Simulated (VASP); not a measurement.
# WS2 in VASP: a series of runs, part 2 of 2

VASP 6.6.1. Earlier steps stand in the parts before.

### 3 Relaxation of cell and atoms, PBE+D3(BJ), target pressure 4 GPa, at which the enthalpy is minimised

This run uses another cell than the first one, of 17.37 Å³/atom.

File INCAR:

```
SYSTEM = WS2
  PREC = Accurate
  ENCUT = 600
  EDIFF = 1E-6
  ISMEAR = 0
  SIGMA = 0.02
  LREAL = .FALSE.
  LASPH = .TRUE.
  NELM = 60
  ALGO = Normal
  ISIF = 3
  LWAVE = .FALSE.
  LCHARG = .FALSE.
  GGA = PE
  IVDW = 12
  IBRION = 2
  NSW = 70
  EDIFFG = -0.008
  PSTRESS = 40.0
```

File KPOINTS:

```
regular mesh
0
G
  12 12 4
  0 0 0
```

File POSCAR:

```
WS2
1.0
    3.0615483062      0.0000000000      0.0000000000
   -1.5307741531      2.6513786081      0.0000000000
    0.0000000000      0.0000000000      6.4191685902
W S
1 2
Direct
    0.3333333333      0.6666666667      0.0000000000
    0.6666666667      0.3333333333      0.7607492207
    0.6666666667      0.3333333333      0.2392507793
```

Potentials or basis: VASP PAW PBE potentials, release 64 (W_sv, S).

Command:

```console
> cat potpaw_PBE.64/W_sv/POTCAR potpaw_PBE.64/S/POTCAR > POTCAR
> mpirun -np 1 vasp_std > vasp.out
```

OUTCAR:

```text
SYSTEM = WS2
   PREC = Accurate
   ENCUT = 600
   EDIFF = 1E-6
   ISMEAR = 0
   LREAL = .FALSE.
   LASPH = .TRUE.
   NELM = 60
   ISIF = 3
   GGA = PE
   IVDW = 12
   IBRION = 2
   NSW = 70
   EDIFFG = -0.008
   PSTRESS = 40.0
 IVDW          = 12

 ion  position               nearest neighbor table
   1  0.333  0.667  0.000-   2 2.34   3 2.34   2 2.34   3 2.34   2 2.34   3 2.34
   2  0.667  0.333  0.761-   1 2.34   1 2.34   1 2.34
   3  0.667  0.333  0.239-   1 2.34   1 2.34   1 2.34

  LATTYP: Found a hexagonal cell.
 ALAT       =     3.0615483062
 C/A-ratio  =     2.0967066165

  Lattice vectors:

 A1 = (   3.0615483062,   0.0000000000,   0.0000000000)
 A2 = (  -1.5307741531,   2.6513786081,   0.0000000000)
 A3 = (   0.0000000000,   0.0000000000,   6.4191685902)

Analysis of symmetry for initial positions (statically):
=====================================================================
 Subroutine PRICEL returns:
 Original cell was already a primitive cell.

 Routine SETGRP: Setting up the symmetry group for a
 hexagonal supercell.

 Subroutine GETGRP returns: Found 12 space group operations
 (whereof 12 operations were pure point group operations)
 out of a pool of 24 trial point group operations.

The static configuration has the point symmetry D_3h.

Analysis of symmetry for dynamics (positions and initial velocities):
=====================================================================
 Subroutine PRICEL returns:
 Original cell was already a primitive cell.

 Routine SETGRP: Setting up the symmetry group for a
 hexagonal supercell.

 Subroutine GETGRP returns: Found 12 space group operations
 (whereof 12 operations were pure point group operations)
 out of a pool of 24 trial point group operations.

The dynamic configuration has the point symmetry D_3h.

 Subroutine INISYM returns: Found 12 space group operations
 (whereof 12 operations are pure point group operations),
 and found     1 'primitive' translations

----------------------------------------------------------------------------------------

                                     Primitive cell

  volume of cell :      52.1065

  direct lattice vectors                    reciprocal lattice vectors
     3.061548306  0.000000000  0.000000000     0.326632116  0.188581140  0.000000000
    -1.530774153  2.651378608  0.000000000     0.000000000  0.377162280  0.000000000
     0.000000000  0.000000000  6.419168590     0.000000000  0.000000000  0.155783414

  length of vectors
     3.061548306  3.061548306  6.419168590     0.377162280  0.377162280  0.155783414

  position of ions in fractional coordinates (direct lattice)
     0.333333333  0.666666667  0.000000000
     0.666666667  0.333333333  0.760749221
     0.666666667  0.333333333  0.239250779

  ion indices of the primitive-cell ions
   primitive index   ion index
                 1           1
                 2           2
                 3           3

----------------------------------------------------------------------------------------

 KPOINTS: regular mesh

Automatic generation of k-mesh.
 Grid dimensions read from file:
 generate k-points for:   12   12    4

 Generating k-lattice:

  Cartesian coordinates                     Fractional coordinates (reciprocal lattice)
     0.027219343  0.015715095  0.000000000     0.083333333 -0.000000000  0.000000000
     0.000000000  0.031430190  0.000000000     0.000000000  0.083333333  0.000000000
     0.000000000  0.000000000  0.038945854     0.000000000  0.000000000  0.250000000

  Length of vectors
     0.031430190  0.031430190  0.038945854

  Shift w.r.t. Gamma in fractional coordinates (k-lattice)
     0.000000000  0.000000000  0.000000000

 Subroutine IBZKPT returns following result:
 ===========================================

 Found     57 irreducible k-points:

 Following reciprocal coordinates:
            Coordinates               Weight
  0.000000  0.000000  0.000000      1.000000
  0.083333  0.000000  0.000000      6.000000
  0.166667  0.000000  0.000000      6.000000
  0.250000  0.000000  0.000000      6.000000
  0.333333  0.000000  0.000000      6.000000
  0.416667 -0.000000  0.000000      6.000000
[... 16 lines left out ...]
  0.250000  0.000000  0.250000     12.000000
  0.333333  0.000000  0.250000     12.000000
 [... further k-points ...]
   k-points           NKPTS =     57   k-points in BZ     NKDIM =     57   number of bands    NBANDS=     17
   number of dos      NEDOS =    301   number of ions     NIONS =      3
   total plane-waves  NPLWV =  31104
   dimension x,y,z NGX =    24 NGY =   24 NGZ =   54
   dimension x,y,z NGXF=    48 NGYF=   48 NGZF=  108
   ions per type =               1   2
   NGX,Y,Z   is equivalent  to a cutoff of  13.03, 13.03, 13.99 a.u.
   NGXF,Y,Z  is equivalent  to a cutoff of  26.06, 26.06, 27.97 a.u.
 SYSTEM =  WS2
   PREC   = accura    normal or accurate (medium, high low for compatibility)
   ISTART =      0    job   : 0-new  1-cont  2-samecut
   ICHARG =      2    charge: 1-file 2-atom 10-const
   ISPIN  =      1    spin polarized calculation?
   LNONCOLLINEAR =      F non collinear calculations
   LSORBIT =      F    spin-orbit coupling
   LASPH  =      T    aspherical Exc in radial PAW
   ENCUT  =  600.0 eV  44.10 Ry    6.64 a.u.   6.11  6.11 12.82*2*pi/ulx,y,z
   NELM   =     60;   NELMIN=  2; NELMDL= -5     # of ELM steps
   EDIFF  = 0.1E-05   stopping-criterion for ELM
   LREAL  =      F    real-space projection
   EDIFFG = -.8E-02   stopping-criterion for IOM
   NSW    =     70    number of steps for IOM
   IBRION =      2    ionic relax: 0-MD 1-quasi-New 2-CG
   NFREE  =      1    steps in history (QN), initial steepest desc. (CG)
   ISIF   =      3    stress and relaxation
   ISYM   =      2    0-nonsym 1-usesym 2-fastsym
   POTIM  = 0.5000    time-step for ionic-motion
   TEBEG  =    0.0;   TEEND  =   0.0 temperature during run
   PSTRESS=   40.0 pullay stress
   NELECT =      26.0000    total number of electrons
   NUPDOWN=      -1.0000    fix difference up-down
   EMIN   =  10.00;   EMAX   =-10.00  energy-range for DOS
   EFERMI =   0.00;   METHOD = LEGACY
   ISMEAR =     0;   SIGMA  =   0.02  broadening in eV -4-tet -1-fermi 0-gaus
   EFERMI_NEDOS =   21; number of points for ismear=-14 and -15
   IALGO  =     38    algorithm
   IMIX   =      4    mixing-type and parameters
     AMIX     =   0.40;   BMIX     =  1.00
     AMIX_MAG =   1.60;   BMIX_MAG =  1.00
  volume/ion in A,a.u.               =      17.37       117.21
  Fermi-wavevector in a.u.,A,eV,Ry     =   1.298480  2.453772 22.940121  1.686051
  Thomas-Fermi vector in A             =   2.429806
   LORBIT       =      0    0 simple, 1 ext, 2 COOP (PROOUT), +10 PAW based schemes
   GGA     = PE    functional components
   LHFCALC =     F    Hartree Fock is set to
   AEXX    =    0.0000 exact exchange contribution
   IVDW    =    12    specifies the selected vdW correction
   LEPSILON=     F    determine dielectric tensor
   LRPA    =     F    only Hartree local field effects (RPA)
 conjugate gradient relaxation of ions
 non-spin polarized calculation
 Gauss-broadening in eV      SIGMA  =   0.02
  energy-cutoff  :      600.00
  volume of cell :       52.11
 maximum number of plane-waves:      1758
   NGX = 13   NGY = 13   NGZ = 25

--------------------------------------- Ionic step        1  -------------------------------------------

 number of electron      26.0000002 magnetization

 Free energy of the ion-electron system (eV)
  ---------------------------------------------------
  ext. energy  EPLUGINS =         0.00000000
  ---------------------------------------------------
  free energy    TOTEN  =       -23.27807206 eV

  energy without entropy =      -23.27807206  energy(sigma->0) =      -23.27807206

------------------------ aborting loop because EDIFF is reached ----------------------------------------

 Edisp (eV)   -1.30621

 E8    (eV) :    -0.5486
[... 116 lines left out ...]
  energy  without entropy=      -24.7797559467  energy(sigma->0) =      -24.77975595

  enthalpy is  TOTEN    =       -23.4103445270 eV   P V=        1.3694114196

[... ionic steps 4 to 18 ...]

--------------------------------------- Ionic step       19  -------------------------------------------

 number of electron      25.9999998 magnetization

------------------------ aborting loop because EDIFF is reached ----------------------------------------
[... 81 lines left out ...]
--------------------------------------- Ionic step       21  -------------------------------------------

 number of electron      25.9999998 magnetization

 Free energy of the ion-electron system (eV)
  ---------------------------------------------------
  ext. energy  EPLUGINS =         0.00000000
  ---------------------------------------------------
  free energy    TOTEN  =       -23.49849119 eV

  energy without entropy =      -23.49849119  energy(sigma->0) =      -23.49849119

 E-fermi :   7.4392     XC(G=0): -10.7966

 val. band max:        7.2818123953   @ k =   0.0000   0.0000   0.5000
 cond. band min:       8.3139707190   @ k =   0.1667   0.1667   0.0000
 fundamental gap:      1.0321583238
 Fermi energy:         7.4391901798

 k-point     1 :       0.0000    0.0000    0.0000
  band No.  band energies     occupation
      1     -67.1834      2.00000
      2     -31.4787      2.00000
      3     -31.2504      2.00000
      4     -31.2504      2.00000
      5      -8.3417      2.00000
      6      -6.4368      2.00000
[... 457 lines left out ...]
      4     -31.3228      2.00000
      5      -6.6646      2.00000
      6      -5.9877      2.00000
[... 9 lines left out ...]
     16      10.6779      0.00000
     17      11.3643      0.00000

 [... further k-points ...]

------------------------ aborting loop because EDIFF is reached ----------------------------------------

 Edisp (eV)   -1.26495

 E8    (eV) :    -0.5309
[... 30 lines left out ...]
  energy  without entropy=      -24.7634436751  energy(sigma->0) =      -24.76344368

  enthalpy is  TOTEN    =       -23.4219542652 eV   P V=        1.3414894098

 reached required accuracy - stopping structural energy minimisation
```

Wall time 9.9 min (1 thread of Intel Xeon 8259CL, shared host); peak memory 0.24 GiB.

Results:

```yaml
Free_energy: -24.7634 eV
Relaxed_volume: 17.91 Å³/atom
Relaxed_cell: a = 3.119 Å, b = 3.119 Å, c = 6.376 Å, α = 90.00°, β = 90.00°, γ = 120.00°
Space_group_after_relaxing_to_0.1_Å: P-6m2 (No. 187)
Energy_change_on_relaxing_the_run_minimises_the_enthalpy: -59.7 meV/atom
Ionic_steps: 21
Pressure_after_relaxing: 4.0 GPa
Largest_force_after_relaxing: 0.003 eV/Å
Band_gap_on_the_k_mesh: 1.03 eV (least direct gap 2.01 eV)
Dispersion_energy_per_atom: -0.422 eV
```

Forces on the atoms (eV/Å):
```
W    0.000  0.000  0.000
S    0.000  0.000 -0.003
S    0.000  0.000  0.003
```

Step by step:
| step | energy change (eV) | largest force (eV/Å) | pressure (GPa) | volume (Å³) |
| --- | --- | --- | --- | --- |
| 1 | 0.0000 | 1.5891 | 16.09 | 52.11 |
| 2 | 0.3940 | 2.7602 | -17.35 | 62.63 |
| 3 | -0.1955 | 0.0290 | 3.08 | 54.85 |
| 4 | -0.1916 | 0.0589 | 3.81 | 54.67 |
| 5 | -0.1903 | 0.0848 | 4.00 | 54.62 |
| 6 | -0.1951 | 0.1579 | 3.84 | 54.61 |
| 7 | -0.1955 | 0.1925 | 3.76 | 54.60 |
| 8 | -0.1934 | 0.0716 | 3.37 | 54.40 |
| 9 | -0.1879 | 0.0882 | 2.88 | 54.13 |
| 10 | -0.1800 | 0.0459 | 3.65 | 53.77 |
| 11 | -0.1781 | 0.0377 | 3.78 | 53.69 |
| 12 | -0.1771 | 0.0326 | 3.88 | 53.66 |
| 13 | -0.1775 | 0.0338 | 3.88 | 53.67 |
| 14 | -0.1778 | 0.0352 | 3.86 | 53.68 |
| 15 | -0.1781 | 0.0212 | 3.90 | 53.69 |
| 16 | -0.1786 | 0.0028 | 4.01 | 53.71 |
| 17 | -0.1787 | 0.0075 | 4.05 | 53.72 |
| 18 | -0.1789 | 0.0160 | 4.07 | 53.72 |
| 19 | -0.1788 | 0.0095 | 4.04 | 53.72 |
| 20 | -0.1788 | 0.0081 | 4.03 | 53.72 |
| 21 | -0.1792 | 0.0035 | 4.00 | 53.73 |

Final structure:
```
W S
1.0
     3.11946    0.00000    0.00000
    -1.55973    2.70153    0.00000
     0.00000    0.00000    6.37600
W S
1 2
Direct
  0.33333 0.66667 0.00000
  0.66667 0.33333 0.75237
  0.66667 0.33333 0.24763
```

Levels at points of the mesh, in eV from the valence-band top:
```
           k point  band 10  band 11  band 12  band 13  band 14  band 15  band 16  band 17
(0.00, 0.00, 0.00)    -2.02    -2.02    -1.70    -1.36     2.52     2.52     2.57     2.57
(0.50, 0.00, 0.00)    -3.92    -2.18    -1.86    -1.76     2.60     2.63     4.05     4.29
(0.00, 0.00, 0.50)    -3.31    -2.06    -2.06     0.00     2.44     2.44     2.71     2.71
(0.50, 0.00, 0.50)    -3.98    -3.56    -1.61    -1.18     2.63     3.10     3.14     4.11
```

Caveat: the cell is relaxed towards a set pressure, so the run minimises the enthalpy, not the energy; spin-orbit coupling is left out, which moves the levels of the heavy elements.

### 4 Relaxation of cell and atoms, PBE+D3(BJ), target pressure 50 GPa, at which the enthalpy is minimised

This run uses another cell than the first one, of 14.19 Å³/atom.

File INCAR:

```
SYSTEM = WS2
  ALGO = Normal
  EDIFF = 1E-6
  EDIFFG = -0.008
  ENCUT = 600
  GGA = PE
  IBRION = 2
  ISIF = 3
  ISMEAR = 0
  IVDW = 12
  LASPH = .True.
  LCHARG = .False.
  LREAL = .False.
  LWAVE = .False.
  NELM = 60
  NSW = 70
  PREC = Accurate
  PSTRESS = 500.0
  SIGMA = 0.02
```

File KPOINTS:

```
k-points
0
Gamma
  12 12 6
  0 0 0
```

File POSCAR:

```
WS2
1.0
    2.9092210448      0.0000000000      0.0000000000
   -1.4546105224      2.5194593300      0.0000000000
    0.0000000000      0.0000000000      5.8090831567
W S
1 2
Direct
    0.3333333333      0.6666666667      0.0000000000
    0.6666666667      0.3333333333      0.7333584473
    0.6666666667      0.3333333333      0.2666415527
```

Command:

```console
> cat potpaw_PBE.64/W_sv/POTCAR potpaw_PBE.64/S/POTCAR > POTCAR
> mpirun -np 1 vasp_std > vasp.out
```

Run time: 6.7 min. Hardware: 1 thread of Intel Xeon 8259CL, shared host; peak memory 0.24 GiB.

Results (log left out):

```
Free energy                                                : -23.1297 eV
Relaxed volume                                             : 13.88 Å³/atom
Relaxed cell                                               : a = 2.883 Å, b = 2.883 Å, c = 5.781 Å, α = 90.00°, β = 90.00°, γ = 120.00°
Space group after relaxing (to 0.1 Å)                      : P-6m2 (No. 187)
Energy change on relaxing (the run minimises the enthalpy) : +67.6 meV/atom
Ionic steps                                                : 11
Pressure after relaxing                                    : 50.0 GPa
Largest force after relaxing                               : 0.003 eV/Å
Dispersion energy per atom                                 : -0.553 eV
```

Forces in eV/Å, atoms in the order of the input:
```
W    0.000  0.000  0.000
S    0.000  0.000 -0.003
S    0.000  0.000  0.003
```

The path:
```
step  energy change (eV)  largest force (eV/Å)  pressure (GPa)  volume (Å³)
   1              0.0000                1.6225           50.73        42.58
   2             -0.1126                1.3180           35.58        42.97
   3             -0.1224                0.1378           42.96        42.77
   4              0.8510                0.2090           62.91        39.81
   5              0.2030                0.0351           49.97        41.63
   6              0.2100                0.0323           50.12        41.61
   7              0.2064                0.0133           50.11        41.62
   8              0.2066                0.0146           50.12        41.62
   9              0.2067                0.0152           50.11        41.62
  10              0.1933                0.0245           49.65        41.66
  11              0.2029                0.0033           49.97        41.63
```

Final structure:
```
CELL_PARAMETERS angstrom
2.88350 0.00000 0.00000
-1.44175 2.49718 0.00000
0.00000 0.00000 5.78138
ATOMIC_POSITIONS crystal
W 0.33333 0.66667 0.00000
S 0.66667 0.33333 0.72346
S 0.66667 0.33333 0.27654
```

Levels at points of the mesh, in eV from the Fermi level:
| k point | band 10 | band 11 | band 12 | band 13 | band 14 | band 15 | band 16 | band 17 |
| --- | --- | --- | --- | --- | --- | --- | --- | --- |
| (0.00, 0.00, 0.00) | -3.16 | -1.71 | -1.71 | -1.41 | 2.56 | 2.56 | 3.19 | 3.19 |
| (0.50, 0.00, 0.00) | -4.20 | -3.02 | -2.03 | -1.80 | 1.55 | 3.68 | 4.31 | 5.20 |
| (0.00, 0.00, 0.50) | -3.39 | -1.88 | -1.88 | 0.00 | 2.66 | 2.66 | 3.31 | 3.31 |
| (0.50, 0.00, 0.50) | -5.57 | -4.41 | -1.20 | -0.73 | 2.32 | 3.75 | 3.78 | 3.87 |

Caveat: the cell is relaxed towards a set pressure, so the run minimises the enthalpy, not the energy; spin-orbit coupling is left out, which moves the levels of the heavy elements.

### 5 Summary

| task | cell | k mesh | cutoff (eV) | gap on the mesh (eV) | pressure (GPa) |
| --- | --- | --- | --- | --- | --- |
| single point | a = 3.160, b = 3.160, c = 16.939 Å, angles 90.0, 90.0, 120.0°, 3 atoms, atomic positions A | 12 × 12 × 2 | 520 | 1.92 | - |
| relaxation of cell and atoms | relaxed to 4 GPa from a = 3.062, b = 3.062, c = 6.419 Å, angles 90.0, 90.0, 120.0°, 3 atoms, atomic positions B | 12 × 12 × 4 | 600 | 1.03 | 4.0 |
| relaxation of cell and atoms | relaxed to 50 GPa from a = 2.909, b = 2.909, c = 5.809 Å, angles 90.0, 90.0, 120.0°, 3 atoms, atomic positions C | 12 × 12 × 6 | 600 | - | 50.0 |

Alike in all rows: level PBE+D3(BJ); potentials or basis VASP PAW PBE potentials, release 64 (W_sv, S); no spin polarisation; smearing gaussian 0.02 eV.

Caveats: spin-orbit coupling is left out, which moves the levels of the heavy elements; the cell is relaxed towards a set pressure, so the run minimises the enthalpy, not the energy (at least some runs).

Absolute energies hang on the potentials; compare differences alone.
